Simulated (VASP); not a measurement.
Input of a VASP 6.6.1 run:

The input INCAR:

```
SYSTEM = TiH2
PREC     = Accurate       ! precision mode
ENCUT    = 600            ! plane-wave cutoff, eV
EDIFF    = 1E-6           ! SCF threshold, eV
ISMEAR   = -1             ! smearing method
SIGMA    = 0.15           ! smearing width, eV
LREAL    = .FALSE.        ! projectors in reciprocal space
LASPH    = .TRUE.         ! aspherical terms in the spheres
NELM     = 100            ! most SCF steps
ALGO     = Normal         ! electronic algorithm
ISIF     = 3              ! what is computed and relaxed
LWAVE    = .FALSE.        ! write WAVECAR
LCHARG   = .FALSE.        ! write CHGCAR
IBRION   = 2              ! ionic algorithm
NSW      = 80             ! ionic steps
EDIFFG   = -0.001         ! ionic threshold
```

File KPOINTS:

```
Automatic mesh
0
G
  18 18 18
  0 0 0
```

The input POSCAR:

```
TiH2
1.0
   -1.5765791226      1.5765791226      2.0510990255
    1.5765791226     -1.5765791226      2.0510990255
    1.5765791226      1.5765791226     -2.0510990255
Ti H
1 2
Direct
    0.0000000000      0.0000000000      0.0000000000
    0.7500000000      0.2500000000      0.5000000000
    0.2500000000      0.7500000000      0.5000000000
```

Potentials or basis: VASP PAW LDA potentials, release 64 (Ti_sv, H).

The run is started by

```bash
$ cat potpaw_LDA.64/Ti_sv/POTCAR potpaw_LDA.64/H/POTCAR > POTCAR
$ mpirun -np 1 vasp_std > vasp.out
```

Q: What does it give for the relaxed volume?

A: 6.85 Å³/atom.

Q: What does it give for the band gap on the k mesh?

A: Zero (bands 7 and 8 overlap by 0.52 eV).

The path:
| step | energy change (eV) | largest force (eV/Å) | pressure (GPa) | volume (Å³) |
| --- | --- | --- | --- | --- |
| 1 | 0.0000 | 0.0000 | 0.72 | 20.39 |
| 2 | -0.0013 | 0.0000 | 0.11 | 20.48 |
| 3 | -0.0026 | 0.0000 | -1.49 | 20.72 |
| 4 | -0.0034 | 0.0000 | -1.38 | 20.70 |
| 5 | -0.0054 | 0.0000 | -0.93 | 20.66 |
| 6 | -0.0076 | 0.0000 | -0.03 | 20.56 |
| 7 | -0.0079 | 0.0000 | 0.38 | 20.51 |
| 8 | -0.0079 | 0.0000 | 0.49 | 20.49 |
| 9 | -0.0080 | 0.0000 | 0.05 | 20.56 |
| 10 | -0.0080 | 0.0000 | 0.05 | 20.56 |
| 11 | -0.0080 | 0.0000 | 0.04 | 20.57 |
| 12 | -0.0080 | 0.0000 | -0.14 | 20.58 |
| 13 | -0.0080 | 0.0000 | -0.19 | 20.57 |
| 14 | -0.0080 | 0.0000 | 0.17 | 20.54 |
| 15 | -0.0080 | 0.0000 | 0.03 | 20.56 |
| 16 | -0.0080 | 0.0000 | 0.02 | 20.56 |
| 17 | -0.0080 | 0.0000 | 0.00 | 20.56 |

The LDA cell relaxation behind this (3 atoms in its input) took 8.3 min of wall time on one MPI rank of Intel Xeon Platinum 8488C (Sapphire Rapids). The host was shared, so the time is rough.
